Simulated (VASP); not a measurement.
# Ca3ZrN3 (P3m1) in VASP: single point with PBE

Aim: the single point of Ca3ZrN3 with PBE.

Program: VASP 6.6.1. These are calculated values, not measurements. Logs are shortened: lines on timing, memory, paths and dates and some standing lists are left out, and cuts for length are marked.

### Step 1. The cell of the first run

It takes space group P3m1 (No. 156, trigonal). Conventional cell: a = 6.713 Å, b = 6.713 Å, c = 3.112 Å, α = 90.00°, β = 90.00°, γ = 120.00°. Within 3.2 Å of Ca (site symmetry m) lie 4 N at 2.41 to 2.55 Å and 4 Ca at 3.11 to 3.12 Å. Within 2.9 Å of Zr (site symmetry 3m) lie 6 N at 2.08 to 2.82 Å. N (site symmetry m) has 2 Zr at 2.08 to 2.82 Å and 4 Ca at 2.41 to 2.55 Å within 2.9 Å.

The cell was generated, and may not be a known phase.

### Step 2. Single point, PBE

File INCAR:

```
ALGO = Normal ; EDIFF = 1E-6
ENCUT = 520 ; GGA = PE
ISIF = 2 ; ISMEAR = 0
LASPH = True ; LCHARG = False
LREAL = False ; LWAVE = False
NBANDS = 38 ; NELM = 100
PREC = Accurate ; SIGMA = 0.1
```

File KPOINTS:

```
k-points
0
Gamma
  6 6 10
```

File POSCAR:

```
Ca3ZrN3
1.0
    6.7125941300      0.0000000000      0.0000000000
   -3.3562970650      5.8132770419      0.0000000000
    0.0000000000      0.0000000000      3.1118272873
Ca Zr N
3 1 3
Direct
    0.1786348951      0.8213651049      0.9137762287
    0.1786348951      0.3572697903      0.9137762287
    0.6427302097      0.8213651049      0.9137762287
    0.6666666667      0.3333333333      0.1358592808
    0.5086097355      0.4913902645      0.4502657343
    0.5086097355      0.0172194711      0.4502657343
    0.9827805289      0.4913902645      0.4502657343
```

Potentials or basis: VASP PAW PBE potentials, release 64 (Ca_sv, Zr_sv, N).

Started as:

```
$ cat potpaw_PBE.64/Ca_sv/POTCAR potpaw_PBE.64/Zr_sv/POTCAR potpaw_PBE.64/N/POTCAR > POTCAR
$ mpirun -np 1 vasp_std > vasp.out
```

OUTCAR:

```text
EDIFF = 1E-6
   ENCUT = 520
   GGA = PE
   ISIF = 2
   ISMEAR = 0
   LASPH = True
   LREAL = False
   NELM = 100
   PREC = Accurate

 ion  position               nearest neighbor table
   1  0.179  0.821  0.914-   6 2.41   7 2.41   3 3.12   2 3.12   4 3.43   4 3.43
   2  0.179  0.357  0.914-   7 2.41   5 2.41   1 3.12   3 3.12   4 3.43   4 3.43
   3  0.643  0.821  0.914-   6 2.41   5 2.41   1 3.12   2 3.12   4 3.43   4 3.43
   4  0.667  0.333  0.136-   7 2.08   6 2.08   5 2.08   7 2.82   6 2.82   5 2.82   2 3.43   3 3.43
                             1 3.43   1 3.43   2 3.43   3 3.43
   5  0.509  0.491  0.450-   4 2.08   2 2.41   3 2.41   4 2.82
   6  0.509  0.017  0.450-   4 2.08   3 2.41   1 2.41   4 2.82
   7  0.983  0.491  0.450-   4 2.08   2 2.41   1 2.41   4 2.82

  LATTYP: Found a hexagonal cell.
 ALAT       =     6.7125941300
 C/A-ratio  =     0.4635804321

  Lattice vectors:

 A1 = (   6.7125941300,   0.0000000000,   0.0000000000)
 A2 = (  -3.3562970650,   5.8132770419,   0.0000000000)
 A3 = (   0.0000000000,   0.0000000000,   3.1118272873)

Analysis of symmetry for initial positions (statically):
=====================================================================
 Subroutine PRICEL returns:
 Original cell was already a primitive cell.

 Routine SETGRP: Setting up the symmetry group for a
 hexagonal supercell.

 Subroutine GETGRP returns: Found  6 space group operations
 (whereof  6 operations were pure point group operations)
 out of a pool of 24 trial point group operations.

The static configuration has the point symmetry C_3v.

Analysis of symmetry for dynamics (positions and initial velocities):
=====================================================================
 Subroutine PRICEL returns:
 Original cell was already a primitive cell.

 Routine SETGRP: Setting up the symmetry group for a
 hexagonal supercell.

 Subroutine GETGRP returns: Found  6 space group operations
 (whereof  6 operations were pure point group operations)
 out of a pool of 24 trial point group operations.

The dynamic configuration has the point symmetry C_3v.

 Subroutine INISYM returns: Found  6 space group operations
 (whereof  6 operations are pure point group operations),
 and found     1 'primitive' translations

----------------------------------------------------------------------------------------

                                     Primitive cell

  volume of cell :     121.4303

  direct lattice vectors                    reciprocal lattice vectors
     6.712594130  0.000000000  0.000000000     0.148973702  0.086010007  0.000000000
    -3.356297065  5.813277042  0.000000000     0.000000000  0.172020014  0.000000000
     0.000000000  0.000000000  3.111827287     0.000000000  0.000000000  0.321354596

  length of vectors
     6.712594130  6.712594130  3.111827287     0.172020014  0.172020014  0.321354596

  position of ions in fractional coordinates (direct lattice)
     0.178634895  0.821365105  0.913776229
     0.178634895  0.357269790  0.913776229
     0.642730210  0.821365105  0.913776229
     0.666666667  0.333333333  0.135859281
     0.508609736  0.491390264  0.450265734
     0.508609736  0.017219471  0.450265734
     0.982780529  0.491390264  0.450265734

  ion indices of the primitive-cell ions
   primitive index   ion index
                 1           1
                 2           2
                 3           3
                 4           4
                 5           5
                 6           6
                 7           7

----------------------------------------------------------------------------------------

 KPOINTS: k-points

Automatic generation of k-mesh.
 Grid dimensions read from file:
 generate k-points for:    6    6   10

 Generating k-lattice:

  Cartesian coordinates                     Fractional coordinates (reciprocal lattice)
     0.024828950  0.014335001  0.000000000     0.166666667  0.000000000  0.000000000
     0.000000000  0.028670002  0.000000000     0.000000000  0.166666667  0.000000000
     0.000000000  0.000000000  0.032135460     0.000000000  0.000000000  0.100000000

  Length of vectors
     0.028670002  0.028670002  0.032135460

  Shift w.r.t. Gamma in fractional coordinates (k-lattice)
     0.000000000  0.000000000  0.000000000

 Subroutine IBZKPT returns following result:
 ===========================================

 Found     54 irreducible k-points:

 Following reciprocal coordinates:
            Coordinates               Weight
  0.000000  0.000000  0.000000      1.000000
  0.166667  0.000000  0.000000      6.000000
  0.333333  0.000000  0.000000      6.000000
  0.500000  0.000000  0.000000      3.000000
  0.166667  0.166667  0.000000      6.000000
  0.333333  0.166667  0.000000     12.000000
[... 16 lines left out ...]
  0.500000  0.000000  0.200000      6.000000
  0.166667  0.166667  0.200000     12.000000
 [... further k-points ...]
   k-points           NKPTS =     54   k-points in BZ     NKDIM =     54   number of bands    NBANDS=     38
   number of dos      NEDOS =    301   number of ions     NIONS =      7
   total plane-waves  NPLWV =  60000
   dimension x,y,z NGX =    50 NGY =   50 NGZ =   24
   dimension x,y,z NGXF=   100 NGYF=  100 NGZF=   48
   ions per type =               3   1   3
   NGX,Y,Z   is equivalent  to a cutoff of  12.38, 12.38, 12.82 a.u.
   NGXF,Y,Z  is equivalent  to a cutoff of  24.77, 24.77, 25.64 a.u.
 SYSTEM =  unknown system
   PREC   = accura    normal or accurate (medium, high low for compatibility)
   ISTART =      0    job   : 0-new  1-cont  2-samecut
   ICHARG =      2    charge: 1-file 2-atom 10-const
   ISPIN  =      1    spin polarized calculation?
   LNONCOLLINEAR =      F non collinear calculations
   LSORBIT =      F    spin-orbit coupling
   LASPH  =      T    aspherical Exc in radial PAW
   ENCUT  =  520.0 eV  38.22 Ry    6.18 a.u.  12.48 12.48  5.79*2*pi/ulx,y,z
   NELM   =    100;   NELMIN=  2; NELMDL= -5     # of ELM steps
   EDIFF  = 0.1E-05   stopping-criterion for ELM
   LREAL  =      F    real-space projection
   EDIFFG = 0.1E-04   stopping-criterion for IOM
   NSW    =      0    number of steps for IOM
   IBRION =     -1    ionic relax: 0-MD 1-quasi-New 2-CG
   NFREE  =      0    steps in history (QN), initial steepest desc. (CG)
   ISIF   =      2    stress and relaxation
   ISYM   =      2    0-nonsym 1-usesym 2-fastsym
   POTIM  = 0.5000    time-step for ionic-motion
   TEBEG  =    0.0;   TEEND  =   0.0 temperature during run
   PSTRESS=    0.0 pullay stress
   NELECT =      57.0000    total number of electrons
   NUPDOWN=      -1.0000    fix difference up-down
   EMIN   =  10.00;   EMAX   =-10.00  energy-range for DOS
   EFERMI =   0.00;   METHOD = LEGACY
   ISMEAR =     0;   SIGMA  =   0.10  broadening in eV -4-tet -1-fermi 0-gaus
   EFERMI_NEDOS =   21; number of points for ismear=-14 and -15
   IALGO  =     38    algorithm
   IMIX   =      4    mixing-type and parameters
     AMIX     =   0.40;   BMIX     =  1.00
     AMIX_MAG =   1.60;   BMIX_MAG =  1.00
  volume/ion in A,a.u.               =      17.35       117.06
  Fermi-wavevector in a.u.,A,eV,Ry     =   1.272304  2.404306 22.024525  1.618757
  Thomas-Fermi vector in A             =   2.405190
   LORBIT       =      0    0 simple, 1 ext, 2 COOP (PROOUT), +10 PAW based schemes
   GGA     = PE    functional components
   LHFCALC =     F    Hartree Fock is set to
   AEXX    =    0.0000 exact exchange contribution
   IVDW    =     0    specifies the selected vdW correction
   LEPSILON=     F    determine dielectric tensor
   LRPA    =     F    only Hartree local field effects (RPA)
 non-spin polarized calculation
 Gauss-broadening in eV      SIGMA  =   0.10
  energy-cutoff  :      520.00
  volume of cell :      121.43
 maximum number of plane-waves:      3285
 NGX is ok and might be reduce to    50

 number of electron      57.0000006 magnetization

 Free energy of the ion-electron system (eV)
  ---------------------------------------------------
  ext. energy  EPLUGINS =         0.00000000
  ---------------------------------------------------
  free energy    TOTEN  =       -45.18854535 eV

  energy without entropy =      -45.18136902  energy(sigma->0) =      -45.18495718

 E-fermi :   4.6911     XC(G=0): -10.0056

 val. band max:        4.6815795392   @ k =   0.3333   0.1667   0.2000
 cond. band min:       4.6934216912   @ k =   0.5000   0.0000   0.2000
 fundamental gap:      0.0118421520
 Fermi energy:         4.6911479825

 k-point     1 :       0.0000    0.0000    0.0000
  band No.  band energies     occupation
      1     -43.6388      2.00000
      2     -35.5940      2.00000
      3     -35.5218      2.00000
      4     -35.5218      2.00000
      5     -21.8273      2.00000
      6     -21.8273      2.00000
[... 30 lines left out ...]
     37       9.1936      0.00000
     38       9.1936      0.00000

 k-point     2 :       0.1667    0.0000    0.0000
  band No.  band energies     occupation
      1     -43.6388      2.00000
      2     -35.5918      2.00000
      3     -35.5241      2.00000
      4     -35.5218      2.00000
      5     -21.8267      2.00000
      6     -21.8256      2.00000
[... 30 lines left out ...]
     37       9.0366      0.00000
     38       9.2040      0.00000

 k-point     3 :       0.3333    0.0000    0.0000
  band No.  band energies     occupation
      1     -43.6388      2.00000
      2     -35.5869      2.00000
      3     -35.5291      2.00000
      4     -35.5218      2.00000
      5     -21.8256      2.00000
      6     -21.8222      2.00000
[... 30 lines left out ...]
     37       8.7060      0.00000
[... 781 lines left out ...]
 k-point    23 :       0.5000    0.0000    0.2000
  band No.  band energies     occupation
      1     -43.6156      2.00000
      2     -35.5567      2.00000
      3     -35.5058      2.00000
      4     -35.4959      2.00000
      5     -21.7883      2.00000
      6     -21.7849      2.00000
[... 30 lines left out ...]
     37       8.6975      0.00000
     38       8.8755      0.00000

 k-point    24 :       0.1667    0.1667    0.2000
  band No.  band energies     occupation
      1     -43.6156      2.00000
      2     -35.5608      2.00000
      3     -35.5017      2.00000
      4     -35.4958      2.00000
      5     -21.7887      2.00000
      6     -21.7870      2.00000
[... 30 lines left out ...]
     37       9.0393      0.00000
     38       9.1707      0.00000

 [... further k-points ...]

------------------------ aborting loop because EDIFF is reached ----------------------------------------

  FORCE on cell =-STRESS in cart. coord.  units (eV):
  Direction    XX          YY          ZZ          XY          YZ          ZX
  --------------------------------------------------------------------------------------
  -------------------------------------------------------------------------------------
  Total        0.1946019      0.1946019      0.2517514      0.0000000      0.0000000      0.0000000
  in kB        2.5676198      2.5676198      3.3216633      0.0000000      0.0000000      0.0000000
  external PRESSURE =       2.8189676 kB  Pullay stress =       0.0000000 kB

 VOLUME and BASIS-vectors are now :
 -----------------------------------------------------------------------------
  energy-cutoff  :      520.00
  volume of cell :      121.43
      direct lattice vectors                 reciprocal lattice vectors
     6.712594130  0.000000000  0.000000000     0.148973702  0.086010007  0.000000000
    -3.356297065  5.813277042  0.000000000     0.000000000  0.172020014  0.000000000
     0.000000000  0.000000000  3.111827287     0.000000000  0.000000000  0.321354596

 POSITION                                       TOTAL-FORCE (eV/Angst)
 -----------------------------------------------------------------------------------
     -1.55764      4.77482      2.84351        -0.024795      0.014315      0.007279
     -0.00000      2.07691      2.84351        -0.000000     -0.028631      0.007279
      1.55764      4.77482      2.84351         0.024795      0.014315      0.007279
      3.35630      1.93776      0.42277         0.000000      0.000000     -0.019043
      1.76484      2.85659      1.40115         0.010692     -0.006173     -0.000932
      3.35630      0.10010      1.40115         0.000000      0.012347     -0.000932
      4.94776      2.85659      1.40115        -0.010692     -0.006173     -0.000932
 -----------------------------------------------------------------------------------
    total drift:                                0.000001     -0.000001      0.000135

  FREE ENERGIE OF THE ION-ELECTRON SYSTEM (eV)
  ---------------------------------------------------
  free  energy   TOTEN  =       -45.1885453451 eV

  energy  without entropy=      -45.1813690159  energy(sigma->0) =      -45.18495718
```

It took 3 min on 1 thread of AMD EPYC 9R45 (Zen 5), shared host; peak memory 0.35 GiB.

Results:

- Free energy: -45.1885 eV
- Pressure: 0.3 GPa
- Largest force: 0.030 eV/Å
- Band gap on the k mesh: zero (an odd number of electrons rules out a gap without spin polarisation)

Forces on the atoms (eV/Å):
```
Ca  -0.025  0.014  0.007
Ca   0.000 -0.029  0.007
Ca   0.025  0.014  0.007
Zr   0.000  0.000 -0.019
N    0.011 -0.006 -0.001
N    0.000  0.012 -0.001
N   -0.011 -0.006 -0.001
```

Levels at points of the mesh, in eV from the Fermi level:
```csv
k point,band 27,band 28,band 29,band 30,band 31,band 32
"(0.00, 0.00, 0.00)",-0.58,-0.52,-0.52,1.60,1.73,1.73
"(0.50, 0.00, 0.00)",-0.63,-0.51,-0.25,1.68,1.95,2.06
"(0.00, 0.00, 0.50)",-1.82,-1.50,0.99,1.16,2.83,2.83
"(0.50, 0.00, 0.50)",-1.43,-0.88,1.06,1.49,2.52,2.79
```

Caveat: an odd number of electrons without spin polarisation forces a metal; a magnetic or distorted state may lie lower.
